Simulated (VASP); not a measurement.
## SiNi2: relaxation of shape and atoms at fixed volume with LDA

SiNi2:

```
CELL_PARAMETERS angstrom
3.79379 0.00000 0.00000
-1.89689 3.28552 0.00000
0.00000 0.00000 4.82313
ATOMIC_POSITIONS crystal
Si 0.66667 0.33333 0.25000
Si 0.33333 0.66667 0.75000
Ni 0.33333 0.66667 0.25000
Ni 0.66667 0.33333 0.75000
Ni 0.00000 0.00000 0.50000
Ni 0.00000 0.00000 0.00000
```

| Item | Value |
| --- | --- |
| Program | VASP 6.6.1 |
| Task | relaxation of shape and atoms at fixed volume |
| Functional | LDA |
| Potentials or basis | VASP PAW LDA potentials, release 64 (Si, Ni) |
| Cutoff | 600 eV |
| k mesh | 12 × 12 × 8 |
| Occupations | gaussian, width 0.1 eV |
| Spin | no spin polarisation |
| Dipole correction | no |
| Further INCAR settings | ALGO = Normal; EDIFF = 1e-07; IBRION = 2; EDIFFG = -0.01; NSW = 50; ISIF = 4 |

```yaml
Energy_gained_by_relaxing: 0.1 meV/atom
Ionic_steps: 2
Pressure_after_relaxing: 8.2 GPa
Band_gap_on_the_k_mesh: zero (bands 24 and 25 overlap by 3.62 eV)
```

The path:
```csv
step,energy change (eV),largest force (eV/Å),pressure (GPa),volume (Å³)
1,0.0000,0.0000,8.34,60.12
2,-0.0009,0.0000,8.16,60.12
```

Final structure:
```
Si Ni
1.0
     3.79969    0.00000    0.00000
    -1.89985    3.29063    0.00000
     0.00000    0.00000    4.80815
Si Ni
2 4
Direct
  0.66667 0.33333 0.25000
  0.33333 0.66667 0.75000
  0.33333 0.66667 0.25000
  0.66667 0.33333 0.75000
  0.00000 0.00000 0.50000
  0.00000 0.00000 0.00000
```

Levels at points of the mesh, in eV from the Fermi level:
```
           k point  band 21  band 22  band 23  band 24  band 25  band 26  band 27  band 28
(0.00, 0.00, 0.00)    -0.72    -0.72     0.16     2.83     2.83     2.98     3.05     3.05
(0.50, 0.00, 0.00)    -1.50    -1.36    -1.13    -0.78    -0.62     1.42     1.99     3.21
(0.00, 0.00, 0.50)    -1.40    -1.40     2.47     2.47     3.49     3.49     3.49     3.49
(0.50, 0.00, 0.50)    -1.42    -1.42    -1.01    -1.01     1.04     1.04     3.18     3.18
```

It took 6.8 min on 1 thread of Oxide Virtual Turin-like Processor, with other jobs on the host, peak memory 0.24 GiB.

Spin polarisation is off, so any magnetic state and its effect on volume and gap are missing.
